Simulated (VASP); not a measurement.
Set up this calculation in VASP 6.6.1, as the native input.

* Task: single point
* Functional: PBE
* Potentials or basis: VASP PAW PBE potentials, release 64 (O, Re_sv_GW, Bi_d, Ba_sv)
* Cutoff: 520 eV
* k mesh: 3 × 3 × 1
* Occupations: gaussian, width 0.1 eV
* Spin: no spin polarisation
* Dipole correction: no
* Further INCAR settings: ALGO = Normal; EDIFF = 1e-06; NBANDS = 54; NELMDL = -8

The structure of Ba2ReBiO6 lies in POSCAR:

```
Ba2ReBiO6
1.0
    6.1079500000      0.0000000000      0.0000000000
   -2.8507150000      5.3886190000      0.0000000000
    0.0000000000      0.0000000000     15.0678320000
O Re Bi Ba
6 1 1 2
Direct
    0.4685173176     -0.0082999002      0.2249093300
    0.8107084316      0.2212106664      0.0573781948
    0.7856335496      0.7148050363      0.0521301273
    0.4445342559      0.5806094289      0.2239791365
    0.3144178304      0.2595553703      0.0562452515
    1.0215524811      0.5895890951      0.2396115778
    0.3230524437      0.7407966679      0.2849816085
    0.6457420529      0.3966591440      0.1170216790
    0.3084256791      0.7082207890      0.0424159229
    0.9744983986      0.0615994562      0.2007138120
```

These files were run (other wordings do the same):

INCAR

```
ALGO     = Normal         # electronic algorithm
EDIFF    = 1E-6           # SCF threshold, eV
ENCUT    = 520            # plane-wave cutoff, eV
GGA      = PE             # functional
GGA_COMPAT= F            
ISIF     = 2              # what is computed and relaxed
ISMEAR   = 0              # smearing method
LASPH    = T              # aspherical terms in the spheres
LCHARG   = T              # write CHGCAR
LELF     = T              # ELF
LREAL    = F              # projectors in reciprocal space
LVHAR    = T            
LWAVE    = F              # write WAVECAR
NBANDS   = 54             # bands
NELM     = 120            # most SCF steps
NELMDL   = -8           
PREC     = Accurate       # precision mode
SIGMA    = 0.1            # smearing width, eV
```

KPOINTS

```
k-points
0
Gamma
  3 3 1
```

Potentials or basis: VASP PAW PBE potentials, release 64 (O, Re_sv_GW, Bi_d, Ba_sv).

The run is started by

```console
$ cat potpaw_PBE.64/O/POTCAR potpaw_PBE.64/Re_sv_GW/POTCAR potpaw_PBE.64/Bi_d/POTCAR potpaw_PBE.64/Ba_sv/POTCAR > POTCAR
$ mpirun -np 1 vasp_std > vasp.out
```

Results of the run:

- Largest force: 7.166 eV/Å
- Band gap on the k mesh: 0.31 eV (least direct gap 0.33 eV)

Caveat: there is no dipole correction, which matters where the two faces differ; spin-orbit coupling is left out, which moves the levels of the heavy elements.

Run time: 9.3 min on 1 thread of Intel(R) Xeon(R) Platinum 8259CL CPU @ 2.50GHz (Skylake/Cascade Lake) (shared host), peak memory 0.62 GiB.
